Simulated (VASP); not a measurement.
ScSiN: single point with r2SCAN

Crystal: ScSiN.

```
Sc Si N
1.0
     2.97844    0.00000    0.00000
     1.48922   -7.46466    0.00000
     0.00000    0.00000   -3.14878
Sc Si N
2 2 2
Direct
  0.17569 0.64862 0.75000
  0.82431 0.35138 0.25000
  0.44142 0.11716 0.75000
  0.55858 0.88284 0.25000
  0.31949 0.36103 0.75000
  0.68051 0.63897 0.25000
```

```
Program             : VASP 6.6.1
Task                : single point
Functional          : r2SCAN
Potentials or basis : VASP PAW PBE potentials, release 64 (Sc_sv, Si, N)
Cutoff              : 520 eV
k mesh              : 5 × 5 × 5
Occupations         : methfessel-paxton, width 0.0943 eV
Spin                : no spin polarisation
```

```json
{
 "Pressure": "21.4 GPa",
 "Largest force": "0.068 eV/Å",
 "Band gap on the k mesh": "zero (bands 20 and 21 overlap by 0.99 eV)"
}
```

Forces in eV/Å, atoms in the order of the input:
```
Sc   0.000 -0.068  0.000
Sc   0.000  0.068  0.000
Si   0.000  0.049  0.000
Si   0.000 -0.049  0.000
N    0.000  0.029  0.000
N    0.000 -0.029  0.000
```

Stress tensor (GPa, compression positive):
```
21.64  0.00  0.00
 0.00 21.07  0.00
 0.00  0.00 21.45
```

Levels at points of the mesh, in eV from the Fermi level:
```tsv
k point	band 17	band 18	band 19	band 20	band 21	band 22	band 23	band 24
(0.00, 0.00, 0.00)	-2.82	-1.46	-1.39	-0.36	-0.25	1.16	1.71	2.38
```

Run time: 2 min on 1 thread of AMD EPYC 9R45 96-Core Processor (Zen 5), with other jobs on the host, peak memory 0.19 GiB.

Caveat: the k points lie up to 0.43 Å⁻¹ apart, too coarse for converged energies and pressures of a metal; the PAW data sets were made with another functional, which shifts forces and pressure a little.
